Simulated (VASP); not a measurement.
Write the native input for VASP 6.6.1 that does the following.

- Task: single point
- Functional: PBE
- Potentials or basis: VASP PAW PBE potentials, release 64 (F, Cl, Ag)
- Cutoff: 600 eV
- k mesh: 6 × 6 × 6
- Occupations: fermi-dirac, width 0.02 eV
- Spin: no spin polarisation
- Dipole correction: no
- Further INCAR settings: ALGO = Normal; EDIFF = 1e-06; NBANDS = 26

The structure of Ag2ClF lies in POSCAR:

```
Ag2ClF
1.0
    1.9433225860      1.1219778181      5.3283098872
   -1.9433225860      1.1219778181      5.3283098872
    0.0000000000     -2.2439556363      5.3283098872
F Cl Ag
1 1 2
Direct
    1.0000000000      0.0000000000      0.0000000000
    0.5000000000      0.5000000000      0.5000000000
    0.2656404801      0.2656404801      0.2656404801
    0.7343595199      0.7343595199      0.7343595199
```

These files were run (other wordings do the same):

INCAR

```
PREC = Accurate
ENCUT = 600
EDIFF = 1E-6
ISMEAR = -1
SIGMA = 0.02
LREAL = False
LASPH = True
NELM = 120
ALGO = Normal
ISIF = 2
LWAVE = False
LCHARG = False
GGA = PE
NBANDS = 26
GGA_COMPAT = False
```

KPOINTS

```
Automatic mesh
0
Gamma
  6 6 6
```

Potentials or basis: VASP PAW PBE potentials, release 64 (F, Cl, Ag).

Run with:

```console
$ cat potpaw_PBE.64/F/POTCAR potpaw_PBE.64/Cl/POTCAR potpaw_PBE.64/Ag/POTCAR > POTCAR
$ mpirun -np 1 vasp_std > vasp.out
```

Results of the run:

| Quantity | Value |
| --- | --- |
| Pressure | 2.6 GPa |
| Largest force | 0.115 eV/Å |
| Band gap on the k mesh | zero (filled and empty bands touch) |

Caveat: semilocal functionals underestimate gaps, and a narrow one can read as zero.

It took 83 s on 1 thread of Intel(R) Xeon(R) Processor (Emerald Rapids), on a shared host, peak memory 0.36 GiB.
